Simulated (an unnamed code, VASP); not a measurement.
## BaH in VASP and in the unnamed code

```xyz
2
Lattice="-2.1482 2.1482 2.1887 2.1482 -2.1482 2.1887 2.1482 2.1482 -2.1887" Properties=species:S:1:pos:R:3 pbc="T T T"
Ba    0.0000    0.0000    0.0000
H     0.0000    0.0000    2.1887
```

Alike in both runs: task relaxation of cell and atoms; functional PBE; k mesh 6 × 6 × 6; occupations gaussian, width 0.1 eV; no spin polarisation.

|  | VASP | unnamed code |
| --- | --- | --- |
| version | VASP 6.6.1 | unnamed code |
| potentials or method | VASP PAW PBE potentials, release 64 (Ba_sv, H), cutoff 600 eV | scalar-relativistic, plane waves, PAW |
| valence electrons in the cell | 11 | 11 |

```csv
,VASP,unnamed code,unnamed code less VASP
"gap on the k mesh at the Fermi level, each at its own relaxed structure (eV)",none,none,-
relaxed volume (Å³/atom),24.65,24.18,-0.467
relaxed length of the cell vector where the two differ most in proportion (Å),4.114,4.082,-0.0325
```

A gap of «none» marks a metal or a gap that the smearing closes.

Neither program's run includes spin-orbit coupling. Noted on VASP's run: the volume moved by over 15 %.

Run times:

|  | VASP | unnamed code |
| --- | --- | --- |
| wall time | not given | 15 s |
| run on | 1 core | 1 thread |
| processor | Intel Xeon Platinum 8488C (Sapphire Rapids) | Intel Xeon Platinum 8375C (Ice Lake) |
| launch command | `mpirun -np 1 vasp_std > vasp.out` | `dft run input.yaml --threads 1 --pin off --max-ram 2048MiB --backend cpu --events-out ev --progress --plain --runs-dir out` |

Each run was timed once on a shared host, so it is rough. The unnamed code's time covers its whole relaxation, of 11 steps. The unnamed code was a development build.
